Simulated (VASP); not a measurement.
# ZnSe (I-4m2) in VASP: single point with HSE06

Aim: the single point of ZnSe with HSE06.

Program: VASP 6.6.1. These are calculated values, not measurements. Logs are shortened: lines on timing, memory, paths and dates and some standing lists are left out, and cuts for length are marked.

**1. The cell of the first run**

Symmetry: I-4m2, No. 119, tetragonal system. Conventional cell: a = 4.006 Å, b = 4.006 Å, c = 5.339 Å, α = 90.00°, β = 90.00°, γ = 90.00°. Within 3.2 Å of Zn (site symmetry -4m2) lie 4 Se at 2.41 Å. Within 3.2 Å of Se (site symmetry -4m2) lie 4 Zn at 2.41 Å.

**2. Single point, HSE06 (uniaxial x strain -5.8%)**

File POSCAR:

```
ZnSe
1.0
    0.0000000000      2.8324206805      2.8324206805
    2.6692732493      0.0000000000      2.8324206805
    2.6692732493      2.8324206805      0.0000000000
Zn Se
1 1
Direct
    0.0000000000      0.0000000000      0.0000000000
    0.2500000000      0.2500000000      0.2500000000
```

File INCAR.step1:

```
SYSTEM = ZnSe
ALGO = Normal
EDIFF = 1E-5
ENCUT = 520
GGA = PE
ISIF = 2
ISMEAR = 0
KPAR = 2
LASPH = .TRUE.
LCHARG = .FALSE.
LREAL = .FALSE.
LWAVE = .TRUE.
NBANDS = 16
NELM = 60
PREC = Accurate
SIGMA = 0.01
```

File INCAR.step2:

```
SYSTEM = ZnSe
ALGO = Normal
EDIFF = 1E-7
ENCUT = 520
GGA = PE
HFSCREEN = 0.2079
ISIF = 2
ISMEAR = 0
ISTART = 1
KPAR = 2
LASPH = .TRUE.
LCHARG = .FALSE.
LHFCALC = .TRUE.
LREAL = .FALSE.
LWAVE = .FALSE.
NBANDS = 16
NELM = 60
PREC = Accurate
PRECFOCK = Normal
SIGMA = 0.01
```

File KPOINTS:

```
k-points
0
G
  6 6 6
  0 0 0
```

Potentials or basis: VASP PAW PBE potentials, release 64 (Zn, Se).

The run is started by

```
cat potpaw_PBE.64/Zn/POTCAR potpaw_PBE.64/Se/POTCAR > POTCAR
cp INCAR.step1 INCAR
mpirun -np 2 vasp_std > vasp.out
cp INCAR.step2 INCAR
mpirun -np 2 vasp_std > vasp.out
```

OUTCAR:

```text
SYSTEM = ZnSe
   EDIFF = 1E-7
   ENCUT = 520
   GGA = PE
   HFSCREEN = 0.2079
   ISIF = 2
   ISMEAR = 0
   ISTART = 1
   LASPH = .TRUE.
   LHFCALC = .TRUE.
   LREAL = .FALSE.
   NELM = 60
   PREC = Accurate
   PRECFOCK = Normal

 ion  position               nearest neighbor table
   1  0.000  0.000  0.000-   2 2.41   2 2.41   2 2.41   2 2.41
   2  0.250  0.250  0.250-   1 2.41   1 2.41   1 2.41   1 2.41

  LATTYP: Found a body centered tetragonal cell.
 ALAT       =     4.0056477407
 C/A-ratio  =     1.3327548612

  Lattice vectors:

 A1 = (  -2.6692732493,   0.0000000000,  -2.8324206805)
 A2 = (  -2.6692732493,   0.0000000000,   2.8324206805)
 A3 = (   2.6692732493,   2.8324206805,   0.0000000000)

Analysis of symmetry for initial positions (statically):
=====================================================================
 Subroutine PRICEL returns:
 Original cell was already a primitive cell.

 Routine SETGRP: Setting up the symmetry group for a
 body centered tetragonal supercell.

 Subroutine GETGRP returns: Found  8 space group operations
 (whereof  8 operations were pure point group operations)
 out of a pool of 16 trial point group operations.

The static configuration has the point symmetry D_2d.

Analysis of symmetry for dynamics (positions and initial velocities):
=====================================================================
 Subroutine PRICEL returns:
 Original cell was already a primitive cell.

 Routine SETGRP: Setting up the symmetry group for a
 body centered tetragonal supercell.

 Subroutine GETGRP returns: Found  8 space group operations
 (whereof  8 operations were pure point group operations)
 out of a pool of 16 trial point group operations.

The dynamic configuration has the point symmetry D_2d.

 Subroutine INISYM returns: Found  8 space group operations
 (whereof  8 operations are pure point group operations),
 and found     1 'primitive' translations

----------------------------------------------------------------------------------------

                                     Primitive cell

  volume of cell :      42.8291

  direct lattice vectors                    reciprocal lattice vectors
[... 92 lines left out ...]
   NFREE  =      0    steps in history (QN), initial steepest desc. (CG)
   ISIF   =      2    stress and relaxation
   ISYM   =      3    0-nonsym 1-usesym 2-fastsym
   POTIM  = 0.5000    time-step for ionic-motion
   TEBEG  =    0.0;   TEEND  =   0.0 temperature during run
   PSTRESS=    0.0 pullay stress
   NELECT =      18.0000    total number of electrons
   NUPDOWN=      -1.0000    fix difference up-down
   EMIN   =  10.00;   EMAX   =-10.00  energy-range for DOS
   EFERMI =   0.00;   METHOD = LEGACY
   ISMEAR =     0;   SIGMA  =   0.01  broadening in eV -4-tet -1-fermi 0-gaus
   EFERMI_NEDOS =   21; number of points for ismear=-14 and -15
   IALGO  =     38    algorithm
   IMIX   =      1    mixing-type and parameters
     AMIX     =   0.40;   BMIX     =  1.00
     AMIX_MAG =   1.60;   BMIX_MAG =  1.00
  volume/ion in A,a.u.               =      21.41       144.51
  Fermi-wavevector in a.u.,A,eV,Ry     =   1.226270  2.317315 20.459604  1.503738
  Thomas-Fermi vector in A             =   2.361277
   LORBIT       =      0    0 simple, 1 ext, 2 COOP (PROOUT), +10 PAW based schemes
   GGA     = PE    functional components
   LHFCALC =     T    Hartree Fock is set to
   PRECFOCK=normal    Normal, Fast or Accurate (Low or Medium for compatibility)
   ENCUT4O =  -1.0   cutoff for four orbital integrals eV
   NKREDX  =     1    reduce k-point grid by
   NKREDY  =     1    reduce k-point grid by
   NKREDZ  =     1    reduce k-point grid by
   AEXX    =    0.2500 exact exchange contribution
   HFSCREEN=    0.2079 screening length (either q_TF or 0.3 A-1)
   HFSCREENC=   0.2079 screening length for correlation (either q_TF or 0.3 A-1)
   ENCUTFOCK=  -1.0 apply spherical cutoff to Coloumb kernel
   IVDW    =     0    specifies the selected vdW correction
   LEPSILON=     F    determine dielectric tensor
   LRPA    =     F    only Hartree local field effects (RPA)
 non-spin polarized calculation
 Gauss-broadening in eV      SIGMA  =   0.01
  energy-cutoff  :      520.00
  volume of cell :       42.83
 maximum number of plane-waves:      1178
 NGX is ok and might be reduce to    30

 number of electron      17.9999991 magnetization

 Free energy of the ion-electron system (eV)
  ---------------------------------------------------
  ext. energy  EPLUGINS =         0.00000000
  ---------------------------------------------------
  free energy    TOTEN  =        -7.35903970 eV

  energy without entropy =       -7.35903970  energy(sigma->0) =       -7.35903970

 E-fermi :   1.7113     XC(G=0):  -7.9591

 val. band max:        1.6265415535   @ k =   0.0000   0.0000   0.0000
 cond. band min:       4.1607642058   @ k =   0.0000   0.0000   0.0000
 fundamental gap:      2.5342226524
 Fermi energy:         1.7113138657

 k-point     1 :       0.0000    0.0000    0.0000
  band No.  band energies     occupation
      1     -13.3112      2.00000
      2      -6.8982      2.00000
      3      -6.8982      2.00000
      4      -6.8767      2.00000
      5      -6.5170      2.00000
      6      -6.5068      2.00000
[... 433 lines left out ...]
      3      -6.6977      2.00000
      4      -6.5479      2.00000
      5      -6.5122      2.00000
      6      -6.1902      2.00000
[... 8 lines left out ...]
     15      16.0089      0.00000
     16      16.7201      0.00000

 [... further k-points ...]

------------------------ aborting loop because EDIFF is reached ----------------------------------------

  FORCE on cell =-STRESS in cart. coord.  units (eV):
  Direction    XX          YY          ZZ          XY          YZ          ZX
  --------------------------------------------------------------------------------------
  -------------------------------------------------------------------------------------
  Total        1.8495710      1.3810610      1.3810610      0.0000000      0.0000000      0.0000000
  in kB       69.1899559     51.6636290     51.6636290      0.0000000      0.0000000      0.0000000
  external PRESSURE =      57.5057380 kB  Pullay stress =       0.0000000 kB

 VOLUME and BASIS-vectors are now :
 -----------------------------------------------------------------------------
  energy-cutoff  :      520.00
  volume of cell :       42.83
      direct lattice vectors                 reciprocal lattice vectors
     0.000000000  2.832420680  2.832420680    -0.187316904  0.176527450  0.176527450
     2.669273249  0.000000000  2.832420680     0.187316904 -0.176527450  0.176527450
     2.669273249  2.832420680  0.000000000     0.187316904  0.176527450 -0.176527450

 POSITION                                       TOTAL-FORCE (eV/Angst)
 -----------------------------------------------------------------------------------
      0.00000      0.00000      0.00000         0.000000     -0.000000     -0.000000
      1.33464      1.41621      1.41621        -0.000000      0.000000      0.000000
 -----------------------------------------------------------------------------------
    total drift:                               -0.000000      0.000002      0.000002

  FREE ENERGIE OF THE ION-ELECTRON SYSTEM (eV)
  ---------------------------------------------------
  free  energy   TOTEN  =        -7.3590397030 eV

  energy  without entropy=       -7.3590397030  energy(sigma->0) =       -7.35903970
```

OUTCAR.step1:

```text
SYSTEM = ZnSe
   EDIFF = 1E-5
   ENCUT = 520
   GGA = PE
   ISIF = 2
   ISMEAR = 0
[... 680 lines left out ...]
      0.00000      0.00000      0.00000        -0.000000      0.000000      0.000000
      1.33464      1.41621      1.41621         0.000000     -0.000000     -0.000000
 -----------------------------------------------------------------------------------
    total drift:                                0.000002     -0.000000      0.000000

  FREE ENERGIE OF THE ION-ELECTRON SYSTEM (eV)
  ---------------------------------------------------
  free  energy   TOTEN  =        -5.9293743076 eV

  energy  without entropy=       -5.9293743076  energy(sigma->0) =       -5.92937431
```

It took 29 min on 2 MPI ranks of Intel Xeon 6975P-C (Granite Rapids), shared host; peak memory 0.28 GiB.

Results:

```
Free energy            : -7.3590 eV
Pressure               : 5.8 GPa
Band gap on the k mesh : 2.53 eV
```

Stress tensor (GPa, compression positive):
```
6.92 0.00 0.00
0.00 5.17 0.00
0.00 0.00 5.17
```

Levels at points of the mesh, in eV from the valence-band top:
```tsv
k point	band 5	band 6	band 7	band 8	band 9	band 10	band 11	band 12	band 13	band 14
(0.00, 0.00, 0.00)	-8.14	-8.13	-0.21	-0.21	0.00	2.53	6.82	6.82	6.82	11.44
(0.50, 0.00, 0.00)	-8.11	-7.93	-6.09	-1.34	-0.96	3.58	7.08	7.70	9.79	12.50
(0.50, 0.50, 0.00)	-8.09	-7.91	-5.72	-2.62	-2.48	3.68	4.56	12.29	12.67	13.34
(0.00, 0.50, 0.50)	-8.08	-7.82	-5.32	-2.92	-2.92	3.39	3.95	12.93	13.07	13.07
```

Caveat: the cell differs from its parent crystal (uniaxial x strain -5.8%); the cell stands under pressure; the PAW data sets were made with another functional, which shifts forces and pressure a little.
